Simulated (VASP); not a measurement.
**Sr4Sc: single point with PBE**

Sr4Sc:

```
Sr Sc
1.0
    -4.08643    4.08643    4.08643
     4.08643   -4.08643    4.08643
     4.08643    4.08643   -4.08643
Sr Sc
4 1
Direct
  0.50000 0.50000 0.50000
  0.00000 0.00000 0.50000
  0.00000 0.50000 0.00000
  0.50000 0.00000 0.00000
  0.00000 0.00000 0.00000
```

The cell was generated, and may not be a known phase.

```json
{"Program": "VASP 6.6.1", "Task": "single point", "Functional": "PBE", "Potentials or basis": "VASP PAW PBE potentials, release 64 (Sr_sv, Sc_sv)", "Cutoff": "500 eV", "k mesh": "3 × 3 × 3", "Occupations": "gaussian, width 0.2 eV", "Spin": "no spin polarisation"}
```

| Item | Value |
| --- | --- |
| Pressure | 0.4 GPa |
| Band gap on the k mesh | zero (an odd number of electrons rules out a gap without spin polarisation) |

Levels at points of the mesh, in eV from the Fermi level:
| k point | band 23 | band 24 | band 25 | band 26 | band 27 | band 28 | band 29 | band 30 |
| --- | --- | --- | --- | --- | --- | --- | --- | --- |
| (0.00, 0.00, 0.00) | -0.45 | -0.45 | -0.25 | -0.25 | -0.25 | 0.74 | 0.74 | 1.23 |

Wall time 82 s on 1 thread of Intel(R) Xeon(R) Processor (Emerald Rapids) (shared host), peak memory 0.39 GiB.

Caveat: the k points lie up to 0.36 Å⁻¹ apart, too coarse for converged energies and pressures of a metal.
